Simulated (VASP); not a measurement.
Write the native input for VASP 6.6.1 that does the following.

- Task: relaxation of cell and atoms
- Functional: PBE
- Potentials or basis: VASP PAW PBE potentials, release 64 (Zr_sv, Zn, N_h)
- Cutoff: 1330 eV
- k mesh: 6 × 6 × 6
- Occupations: gaussian, width 0.1 eV
- Spin: no spin polarisation
- Dipole correction: no
- Further INCAR settings: ALGO = Normal; EDIFF = 1e-07; IBRION = 2; EDIFFG = -0.04; NSW = 90; ISIF = 3

The structure of ZrZnN lies in POSCAR:

```
ZrZnN
1.0
    3.5645439100      0.0000000000      0.0000000000
   -1.7822719600      3.0869855800      0.0000000000
    0.0000000000      0.0000000000      3.5603747700
Zr Zn N
1 1 1
Direct
    0.0000000000      0.0000000000      0.5000000000
    0.3333333300      0.6666666700      0.0000000000
    0.6666666700      0.3333333300      0.5000000000
```

The cell was generated, and may not be a known phase.

One way to write it, as run:

INCAR

```
SYSTEM = ZrZnN
PREC = Accurate
ENCUT = 1330
EDIFF = 1E-7
ISMEAR = 0
SIGMA = 0.1
LREAL = .FALSE.
LASPH = .TRUE.
NELM = 120
ALGO = Normal
ISIF = 3
LWAVE = .FALSE.
LCHARG = .FALSE.
GGA = PE
IBRION = 2
NSW = 90
EDIFFG = -0.04
GGA_COMPAT = .FALSE.
NELMIN = 4
```

KPOINTS

```
Automatic mesh
0
G
  6 6 6
  0 0 0
```

Potentials or basis: VASP PAW PBE potentials, release 64 (Zr_sv, Zn, N_h).

Run with:

```console
$ cat potpaw_PBE.64/Zr_sv/POTCAR potpaw_PBE.64/Zn/POTCAR potpaw_PBE.64/N_h/POTCAR > POTCAR
$ mpirun -np 1 vasp_std > vasp.out
```

Results of the run:

```json
{
  "Relaxed volume": "17.56 Å³/atom",
  "Relaxed cell": "a = 3.582 Å, b = 3.582 Å, c = 4.739 Å, α = 90.00°, β = 90.00°, γ = 120.00°",
  "Space group after relaxing (to 0.1 Å)": "P-6m2 (No. 187)",
  "Energy gained by relaxing": "379.4 meV/atom",
  "Ionic steps": "9",
  "Pressure after relaxing": "0.0 GPa",
  "Band gap on the k mesh": "zero (an odd number of electrons rules out a gap without spin polarisation)"
}
```

Caveat: the volume moved by over 15 % at a fixed basis, so the end points are rough.

Run time: 5.5 min on 1 thread of AMD EPYC 9R45 (Zen 5), with other jobs on the host, peak memory 0.32 GiB.
